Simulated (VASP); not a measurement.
A run of VASP 6.6.1:

Contents of INCAR:

```
SYSTEM = Ni
PREC     = Accurate       ! precision mode
ENCUT    = 520            ! plane-wave cutoff, eV
EDIFF    = 1E-6           ! SCF threshold, eV
ISMEAR   = -1             ! smearing method
SIGMA    = 0.1            ! smearing width, eV
LREAL    = .FALSE.        ! projectors in reciprocal space
LASPH    = .TRUE.         ! aspherical terms in the spheres
NELM     = 150            ! most SCF steps
ALGO     = Normal         ! electronic algorithm
ISIF     = 2              ! what is computed and relaxed
LWAVE    = .FALSE.        ! write WAVECAR
LCHARG   = .FALSE.        ! write CHGCAR
ISPIN    = 2              ! spin polarisation
MAGMOM   = 1 1 1 1 1      ! initial moments
LORBIT   = 11             ! projections on sites
LMAXMIX  = 4              ! l up to which the mixer works
LDIPOL   = .TRUE.       
IDIPOL   = 3            
DIPOL    = 0.5 0.5 0.500
GGA      = PS             ! functional
NBANDS   = 37             ! bands
```

KPOINTS

```
Automatic mesh
0
G
  17 17 1
  0 0 0
```

Contents of POSCAR:

```
Ni
1.0
    2.4496600307      0.0000000000      0.0000000000
    0.0000000000      2.4496600307      0.0000000000
    0.0000000000      0.0000000000     22.9287000000
Ni
5
Direct
    0.0000000000      0.0000000000      0.3489080308
    0.5000000000      0.5000000000      0.4244540152
    0.0000000000      0.0000000000      0.5000000000
    0.5000000000      0.5000000000      0.5755459848
    0.0000000000      0.0000000000      0.6510919692
```

Potentials or basis: VASP PAW PBE potentials, release 64 (Ni).

Launch:

```bash
$ cat potpaw_PBE.64/Ni/POTCAR > POTCAR
$ mpirun -np 1 vasp_std > vasp.out
```

Hardware: 1 thread of Intel(R) Xeon(R) 6975P-C (Granite Rapids), with other jobs on the host.

Question: Estimate the wall time of this run.

Answer: It took 8.8 min on 1 thread of Intel(R) Xeon(R) 6975P-C (Granite Rapids), on a shared host, peak memory 0.48 GiB. Counts: scf iterations 38, k points 45.
